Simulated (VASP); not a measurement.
Wanted: the native input for a VASP 6.6.1 run.

```
Task                   : single point
Functional             : LDA
Potentials or basis    : VASP PAW LDA potentials, release 64 (Y_sv, Sb)
Cutoff                 : 500 eV
k mesh                 : 6 × 6 × 6
Occupations            : gaussian, width 0.01 eV
Spin                   : no spin polarisation
Dipole correction      : no
Further INCAR settings : ALGO = Normal; EDIFF = 1e-06; NBANDS = 15
```

The structure of YSb lies in POSCAR:

```
YSb
1.0
    0.0000000000      3.4682596666      3.4682596666
    3.4682596666      0.0000000000      3.4682596666
    3.4682596666      3.4682596666      0.0000000000
Y Sb
1 1
Direct
    0.0000000000      0.0000000000      0.0000000000
    0.2500000000      0.2500000000      0.2500000000
```

These files were run (other wordings do the same):

INCAR

```
ALGO = Normal
EDIFF = 1E-6
ENCUT = 500
GGA = CA
GGA_COMPAT = F
ISIF = 2
ISMEAR = 0
LASPH = T
LCHARG = F
LREAL = F
LWAVE = F
NBANDS = 15
NELM = 120
PREC = Accurate
SIGMA = 0.01
```

KPOINTS

```
k-points
0
Gamma
  6 6 6
```

Potentials or basis: VASP PAW LDA potentials, release 64 (Y_sv, Sb).

Launch:

```bash
$ cat potpaw_LDA.64/Y_sv/POTCAR potpaw_LDA.64/Sb/POTCAR > POTCAR
$ mpirun -np 1 vasp_std > vasp.out
```

It gave:

```
Pressure               : -2.3 GPa
Band gap on the k mesh : 1.36 eV
```

Caveat: the structure was generated, so it needn't be the stable form of YSb; spin-orbit coupling is left out, which moves the levels of the heavy elements.

Run time: 20 s on 1 thread of Intel Xeon 8481C, on a shared host, peak memory 0.19 GiB.
